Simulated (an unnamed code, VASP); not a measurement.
**In2O3: VASP beside the unnamed code**

INCAR

```
SYSTEM = In2O3
PREC = Accurate
ENCUT = 520
EDIFF = 1E-6
ISMEAR = -1
SIGMA = 0.02
LREAL = .FALSE.
LASPH = .TRUE.
NELM = 80
ALGO = Normal
ISIF = 2
LWAVE = .FALSE.
LCHARG = .FALSE.
GGA = PE
IBRION = 2
NSW = 80
EDIFFG = -0.02
KPAR = 4
```

KPOINTS

```
regular mesh
0
G
  7 7 7
  0 0 0
```

Contents of POSCAR:

```
In2O3
1.0
    2.7435000000      1.5839604635      4.9817666667
   -2.7435000000      1.5839604635      4.9817666667
    0.0000000000     -3.1679209270      4.9817666667
In O
4 6
Direct
    0.3579176280      0.3579176280      0.3579176280
    0.1420823720      0.1420823720      0.1420823720
    0.6420823720      0.6420823720      0.6420823720
    0.8579176280      0.8579176280      0.8579176280
    0.5459193591      0.9540806409      0.2500000000
    0.2500000000      0.5459193591      0.9540806409
    0.9540806409      0.2500000000      0.5459193591
    0.4540806409      0.0459193591      0.7500000000
    0.7500000000      0.4540806409      0.0459193591
    0.0459193591      0.7500000000      0.4540806409
```

Input for the unnamed code:

```yaml
crystal:
  lattice:
    - [2.7435, 1.5839604635, 4.9817666667]
    - [-2.7435, 1.5839604635, 4.9817666667]
    - [0.0, -3.167920927, 4.9817666667]
  atoms:
    - { symbol: In, position: [0.357917628, 0.357917628, 0.357917628] }
    - { symbol: In, position: [0.142082372, 0.142082372, 0.142082372] }
    - { symbol: In, position: [0.642082372, 0.642082372, 0.642082372] }
    - { symbol: In, position: [0.857917628, 0.857917628, 0.857917628] }
    - { symbol: O, position: [0.5459193591, 0.9540806409, 0.25] }
    - { symbol: O, position: [0.25, 0.5459193591, 0.9540806409] }
    - { symbol: O, position: [0.9540806409, 0.25, 0.5459193591] }
    - { symbol: O, position: [0.4540806409, 0.0459193591, 0.75] }
    - { symbol: O, position: [0.75, 0.4540806409, 0.0459193591] }
    - { symbol: O, position: [0.0459193591, 0.75, 0.4540806409] }
kpoints:
  mp_grid: { grid: [7, 7, 7] }
scf:
  occupations: { method: fermi_dirac, width: 0.02 }
hamiltonian:
  xc: pbe
  pseudopotentials: { kind: paw }
output:
  forces: true
  stress: true
  populations: true
  efg:
    quadrupole_moments_barn: { In: 0.772, O: -0.02558 }
    contact_densities: true
  write_density: true
  write_potential: true
  elf: true
  volumetric_format: npy
relax:
  f_tol: 0.02
  max_steps: 60
```

Change from the starting cell: z stretched by +3 %, ions relaxed.

Alike in both runs: task relaxation of the atoms; functional PBE; k mesh 7 × 7 × 7; occupations fermi-dirac, width 0.02 eV; no spin polarisation.

|  | VASP | unnamed code |
| --- | --- | --- |
| version | VASP 6.6.1 | unnamed code |
| potentials or method | VASP PAW PBE potentials, release 64 (In_d, O) | plane-wave PAW, scalar-relativistic |
| plane-wave cutoff (eV) | 520 | 420 |
| valence electrons in the cell | 88 | 88 |

VASP gave:

| Property | Result |
| --- | --- |
| gap on the k mesh at the Fermi level, each at its own relaxed structure (eV) | 1.11 |

Task: Which values does the unnamed code return?

Result: gap on the k mesh at the Fermi level, each at its own relaxed structure (eV): 1.12.

The unnamed code's warnings: stress scf threshold loose.

How long it took:

- unnamed code: 20 s of wall time on 4 threads of an Arm Neoverse V2, started by `dft run input.yaml --threads 4 --pin off --max-ram 8192MiB --backend cpu --events-out ev --progress --plain --runs-dir out`.

Each run was timed once on a host shared with other jobs, which can slow it. The unnamed code's time covers its whole relaxation, of 5 steps. The unnamed code was a development build. These times show the scale of the cost.
